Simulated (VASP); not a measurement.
Runs of VASP 6.6.1 on Pb. The structure is that of space group Im-3m (No. 229), or close to it. The cells are those of the table. 

```csv
task,level,potentials or basis,spin,cell,cutoff (eV),gap on the mesh (eV),pressure (GPa)
single point,LDA,"VASP PAW LDA potentials, release 64 (Pb_d)",off,"a = 3.461 Å, angles 109.5°, 1 atom",520,none,-4.0
relaxation of cell and atoms,PBE,"VASP PAW PBE potentials, release 64 (Pb_d)",off,"relaxed from a = 3.335 Å, angles 109.5°, 1 atom",600,none,0.0
single point,PBE,"VASP PAW PBE potentials, release 64 (Pb_d)",off,"a = 3.461 Å, angles 109.5°, 1 atom",520,none,(a)
single point,PBE,"VASP PAW PBE potentials, release 64 (Pb_d)","non-collinear, zero start, SOC","a = 3.461 Å, angles 109.5°, 1 atom",520,-,0.2
electric field gradients,LDA,"VASP PAW LDA potentials, release 64 (Pb_d)",off,"a = 3.461 Å, angles 109.5°, 1 atom",520,none,-4.0
```

Alike in all rows: k mesh 13 × 13 × 13; smearing fermi-dirac 0.05 eV.

**Question.** Fill in the values left out.

**Answer.** (a) -0.1.

Caveats: spin-orbit coupling is left out, which moves the levels of the heavy elements (some runs).

A k mesh can miss the band edges, and rows without SOC leave out spin-orbit coupling on Pb.

A gap of «none» marks levels without a gap at the run's occupations.

Run times: 5 timed runs behind this needed 11 to 55 s of wall time each (median 13 s), on one MPI rank of Intel Xeon 6975P-C (Granite Rapids). Among them: LDA single point, 11 s; PBE single point, 13 s; PBE cell relaxation, 36 s; PBE single point with spin-orbit coupling, 55 s. Each time covers all that its run computed. The hosts were shared with other jobs.
